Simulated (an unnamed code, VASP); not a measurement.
# Ag: VASP beside the unnamed code

```
Ag
1.0
     0.00000    2.06750    2.06750
     2.06750    0.00000    2.06750
     2.06750    2.06750    0.00000
Ag
1
Cartesian
  0.0000 0.0000 0.0000
```

Alike in both runs: task single point; functional LDA; k mesh 8 × 8 × 8; occupations gaussian, width 0.1 eV; no spin polarisation.

|  | VASP | unnamed code |
| --- | --- | --- |
| version | VASP 6.6.1 | unnamed code |
| potentials or method | VASP PAW LDA potentials, release 64 (Ag), cutoff 520 eV | scalar-relativistic, plane waves, PAW |
| valence electrons in the cell | 11 | 19 |

|  | VASP | unnamed code | unnamed code less VASP |
| --- | --- | --- | --- |
| gap on the k mesh at the Fermi level (eV) | none | none | - |
| pressure (GPa) | -9.7 | -9.8 | -0.13 |

LDA's correlation is that of Perdew and Zunger in VASP and of Perdew and Wang (1992) in the unnamed code. A gap of «none» marks a metal or a gap that the smearing closes. VASP's potentials hold 11 valence electrons a cell and the unnamed code's 19, so a difference there can come from the potentials and not from the codes.

How long it took:

|  | VASP | unnamed code |
| --- | --- | --- |
| wall time | not given | 0.34 s |
| run on | 1 core | 4 threads |
| processor | Intel Xeon 8259CL | Arm Neoverse V2 |
| launch command | `mpirun -np 1 vasp_std > vasp.out` | `dft run input.yaml --threads 4 --pin off --max-ram 10240MiB --backend cpu --events-out ev --progress --plain --runs-dir out` |

Each time is that of a single run on a shared host, so it is rough. A run may also have computed things that aren't shown. The unnamed code was a development build. These times show the scale of the cost.
